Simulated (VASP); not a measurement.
A run of VASP 6.6.1 is set up as follows.

POSCAR

```
InP
1.0
    0.0000000000      2.9305000000      2.9305000000
    2.9305000000      0.0000000000      2.9305000000
    2.9305000000      2.9305000000      0.0000000000
In P
1 1
Direct
    0.0000000000      0.0000000000      0.0000000000
    0.7500000000      0.7500000000      0.7500000000
```

INCAR.step1

```
SYSTEM = InP
PREC     = Accurate       ! precision mode
ENCUT    = 400            ! plane-wave cutoff, eV
EDIFF    = 1E-5           ! SCF threshold, eV
ISMEAR   = 0              ! smearing method
SIGMA    = 0.01           ! smearing width, eV
LREAL    = .FALSE.        ! projectors in reciprocal space
LASPH    = .TRUE.         ! aspherical terms in the spheres
NELM     = 120            ! most SCF steps
ALGO     = Normal         ! electronic algorithm
ISIF     = 2              ! what is computed and relaxed
LWAVE    = .TRUE.         ! write WAVECAR
GGA      = PE             ! functional
NBANDS   = 16             ! bands
GGA_COMPAT= .FALSE.
```

INCAR.step2

```
SYSTEM = InP
PREC     = Accurate       ! precision mode
ENCUT    = 400            ! plane-wave cutoff, eV
EDIFF    = 1E-6           ! SCF threshold, eV
ISMEAR   = 0              ! smearing method
SIGMA    = 0.01           ! smearing width, eV
LREAL    = .FALSE.        ! projectors in reciprocal space
LASPH    = .TRUE.         ! aspherical terms in the spheres
NELM     = 120            ! most SCF steps
ALGO     = Normal         ! electronic algorithm
ISIF     = 2              ! what is computed and relaxed
LWAVE    = .FALSE.        ! write WAVECAR
LCHARG   = .TRUE.         ! write CHGCAR
GGA      = PE             ! functional
LHFCALC  = .TRUE.         ! exact exchange
HFSCREEN = 0.2079         ! screening, 1/A
PRECFOCK = Normal       
LELF     = .TRUE.         ! ELF
LVHAR    = .TRUE.       
ISTART   = 1            
NBANDS   = 16             ! bands
GGA_COMPAT= .FALSE.
```

Contents of KPOINTS:

```
regular mesh
0
G
  4 4 4
  0 0 0
```

Potentials or basis: VASP PAW PBE potentials, release 64 (In_d, P).

Run with:

```console
$ cat potpaw_PBE.64/In_d/POTCAR potpaw_PBE.64/P/POTCAR > POTCAR
$ cp INCAR.step1 INCAR
$ mpirun -np 1 vasp_std > vasp.out
$ cp INCAR.step2 INCAR
$ mpirun -np 1 vasp_std > vasp.out
```

Question: Predict the pressure.

Answer: 1.5 GPa.

Question: What does it give for the band gap on the k mesh?

Answer: 1.53 eV.

Caveat: the k points lie up to 0.46 Å⁻¹ apart; the PAW data sets were made with another functional, which shifts forces and pressure a little; spin-orbit coupling is left out, which moves the levels of the heavy elements.

Cost: the HSE06 single point behind this (2 atoms in its input) needed 4.4 min on one MPI rank of Intel Xeon 8481C. The host was shared with other jobs, which can slow a run.
